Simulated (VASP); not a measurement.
Here is a VASP 6.6.1 calculation.

The input INCAR:

```
SYSTEM = MnO2
  ALGO = Normal
  EDIFF = 1E-7
  EDIFFG = -0.01
  ENCUT = 700
  GGA = PE
  GGA_COMPAT = .FALSE.
  IBRION = 2
  ISIF = 4
  ISMEAR = 0
  ISPIN = 2
  LASPH = .TRUE.
  LCHARG = .FALSE.
  LDAU = .TRUE.
  LDAUJ = 0 0
  LDAUL = 2 -1
  LDAUPRINT = 1
  LDAUTYPE = 2
  LDAUU = 3.9 0
  LMAXMIX = 4
  LORBIT = 11
  LREAL = .FALSE.
  LWAVE = .FALSE.
  MAGMOM = 3.14 -0.15 -0.15
  NELM = 200
  NELMIN = 4
  NSW = 60
  PREC = Accurate
  SIGMA = 0.05
```

The input KPOINTS:

```
k-points
0
G
  10 10 6
  0 0 0
```

POSCAR

```
MnO2
1.0
    2.9331737904      0.0000000000      0.0000000000
   -1.4665868952      2.5402030162      0.0000000000
    0.0000000000      0.0000000000      4.9043566703
Mn O
1 2
Direct
    0.0000000000      0.0000000000      0.0000000000
    0.3333333333      0.6666666667      0.1947937262
    0.6666666667      0.3333333333      0.8052062738
```

Potentials or basis: VASP PAW PBE potentials, release 64 (Mn_sv, O).

The run is started by

```console
$ cat potpaw_PBE.64/Mn_sv/POTCAR potpaw_PBE.64/O/POTCAR > POTCAR
$ mpirun -np 1 vasp_std > vasp.out
```

Task: What does it give for the net moment?

Result: 3.00 μB per cell.

Task: Predict the band gap on the k mesh.

Result: 1.96 eV (least direct gap 2.13 eV).

Final structure:
```yaml
crystal:
  lattice:
    - [2.90530, 0.00000, 0.00000]
    - [-1.45265, 2.51607, 0.00000]
    - [0.00000, 0.00000, 4.99890]
  atoms:
    - { symbol: Mn, position: [0.00000, 0.00000, 0.00000] }
    - { symbol: O, position: [0.33333, 0.66667, 0.19064] }
    - { symbol: O, position: [0.66667, 0.33333, 0.80936] }
```

Caveat: a cell with one magnetic atom can't hold antiferromagnetic order, which such compounds often take. A k mesh can miss the band edges.

Time and hardware: the PBE+U cell relaxation behind this (3 atoms in its input) took 5.6 min of wall time on one MPI rank of AMD EPYC 9R45 (Zen 5). The host was shared, so the time is rough.
